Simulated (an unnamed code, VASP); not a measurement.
Two plane-wave programs on B27P26C

```
B C P
1.0
     0.00000    6.80700    6.80700
     6.80700    0.00000    6.80700
     6.80700    6.80700    0.00000
B C P
27 1 26
Direct
  0.00000 0.00000 0.00000
  0.00000 0.00000 0.33333
  0.00000 0.00000 0.66667
  0.00000 0.33333 0.00000
  0.00000 0.33333 0.33333
  0.00000 0.33333 0.66667
  0.00000 0.66667 0.00000
  0.00000 0.66667 0.33333
  0.00000 0.66667 0.66667
  0.33333 0.00000 0.00000
  0.33333 0.00000 0.33333
  0.33333 0.00000 0.66667
  0.33333 0.33333 0.00000
  0.33333 0.33333 0.33333
  0.33333 0.33333 0.66667
  0.33333 0.66667 0.00000
  0.33333 0.66667 0.33333
  0.33333 0.66667 0.66667
  0.66667 0.00000 0.00000
  0.66667 0.00000 0.33333
  0.66667 0.00000 0.66667
  0.66667 0.33333 0.00000
  0.66667 0.33333 0.33333
  0.66667 0.33333 0.66667
  0.66667 0.66667 0.00000
  0.66667 0.66667 0.33333
  0.66667 0.66667 0.66667
  0.08333 0.08333 0.08333
  0.08333 0.08333 0.41667
  0.08333 0.08333 0.75000
  0.08333 0.41667 0.08333
  0.08333 0.41667 0.41667
  0.08333 0.41667 0.75000
  0.08333 0.75000 0.08333
  0.08333 0.75000 0.41667
  0.08333 0.75000 0.75000
  0.41667 0.08333 0.08333
  0.41667 0.08333 0.41667
  0.41667 0.08333 0.75000
  0.41667 0.41667 0.08333
  0.41667 0.41667 0.41667
  0.41667 0.41667 0.75000
  0.41667 0.75000 0.08333
  0.41667 0.75000 0.41667
  0.41667 0.75000 0.75000
  0.75000 0.08333 0.08333
  0.75000 0.08333 0.41667
  0.75000 0.08333 0.75000
  0.75000 0.41667 0.08333
  0.75000 0.41667 0.41667
  0.75000 0.41667 0.75000
  0.75000 0.75000 0.08333
  0.75000 0.75000 0.41667
  0.75000 0.75000 0.75000
```

Alike in both runs: task electric field gradients; functional PBE; k mesh 3 × 3 × 3; occupations fermi-dirac, width 0.01 eV; collinear spin.

|  | VASP | unnamed code |
| --- | --- | --- |
| version | VASP 6.6.1 | unnamed code |
| potentials or method | VASP PAW PBE potentials, release 64 (B, C, P) | plane-wave PAW, scalar-relativistic |
| plane-wave cutoff (eV) | 520 | 420 |
| valence electrons in the cell | 215 | 215 |

```csv
,VASP,unnamed code,unnamed code less VASP
pressure (GPa),-1.4,-1.2,+0.21
rms of the force components (eV/Å),0.403,0.404,+0.0015
net moment per atom (μB),0.01,0.01,0.000
size of the moment on the site where the two differ most (μB),0.04,0.05,+0.008
size of Vzz on the site where it differs most (V/Å²),2.4,1.7,-0.64
```

Site moments also hang on the region over which each program counts them. Atom by atom the forces differ by 0.002 eV/Å (rms over components).

Time and hardware:

|  | VASP | unnamed code |
| --- | --- | --- |
| wall time | not given | 108 s |
| run on | 1 MPI rank | 1 thread |
| processor | AMD EPYC 7R13 (Zen 3) | Intel Xeon 6975P-C (Granite Rapids) |
| GPUs | 1 NVIDIA H100 GPU | none |
| launch command | `mpirun -np 1 vasp_std > vasp.out` | `dft run input.yaml --threads 1 --pin off --max-ram 3072MiB --backend cpu --events-out ev --progress --plain --runs-dir out` |

Each time is that of a single run on a shared host, so it is rough. A time includes anything else that the run computed. The unnamed code was a development build. These times show the scale of the cost.
